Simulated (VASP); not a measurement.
Input of a VASP 6.6.1 run:

File INCAR:

```
SYSTEM = GaIr
PREC     = Accurate       ! precision mode
ENCUT    = 500            ! plane-wave cutoff, eV
EDIFF    = 1E-6           ! SCF threshold, eV
ISMEAR   = -1             ! smearing method
SIGMA    = 0.1            ! smearing width, eV
LREAL    = .False.        ! projectors in reciprocal space
LASPH    = .True.         ! aspherical terms in the spheres
NELM     = 120            ! most SCF steps
ALGO     = Normal         ! electronic algorithm
ISIF     = 2              ! what is computed and relaxed
LWAVE    = .False.        ! write WAVECAR
LCHARG   = .False.        ! write CHGCAR
GGA      = B5             ! functional
ALDAX    = 1.0          
AGGAX    = 1.0          
AGGAC    = 1.0          
ALDAC    = 0.0          
IVDW     = 12             ! dispersion correction
VDW_S6   = 1.0          
VDW_S8   = 2.6996       
VDW_A1   = 0.4298       
VDW_A2   = 4.2359       
NBANDS   = 18             ! bands
GGA_COMPAT= .False.
```

Contents of KPOINTS:

```
regular mesh
0
Gamma
  11 11 11
  0 0 0
```

Contents of POSCAR:

```
GaIr
1.0
    3.0365724819      0.0000000000      0.0000000000
    0.0000000000      3.0365724819      0.0000000000
    0.0000000000      0.0000000000      3.0365724819
Ga Ir
1 1
Direct
    0.0000000000      0.0000000000      0.0000000000
    0.5000000000      0.5000000000      0.5000000000
```

Potentials or basis: VASP PAW PBE potentials, release 64 (Ga_d, Ir).

Command:

```console
$ cat potpaw_PBE.64/Ga_d/POTCAR potpaw_PBE.64/Ir/POTCAR > POTCAR
$ mpirun -np 1 vasp_std > vasp.out
```

(1) Predict the pressure.

(2) Estimate the dispersion energy per atom.

Answers

(1) 1.4 GPa.

(2) -1.326 eV.

Caveat: the dispersion term is far too large for a dense solid, which distorts pressure and volume; the PAW data sets were made with another functional, which shifts forces and pressure a little.

Time and hardware: the BLYP+D3(BJ) single point behind this (2 atoms in its input) took 15 s (wall time) on one MPI rank of Intel Xeon 8481C. The host was shared with other jobs.
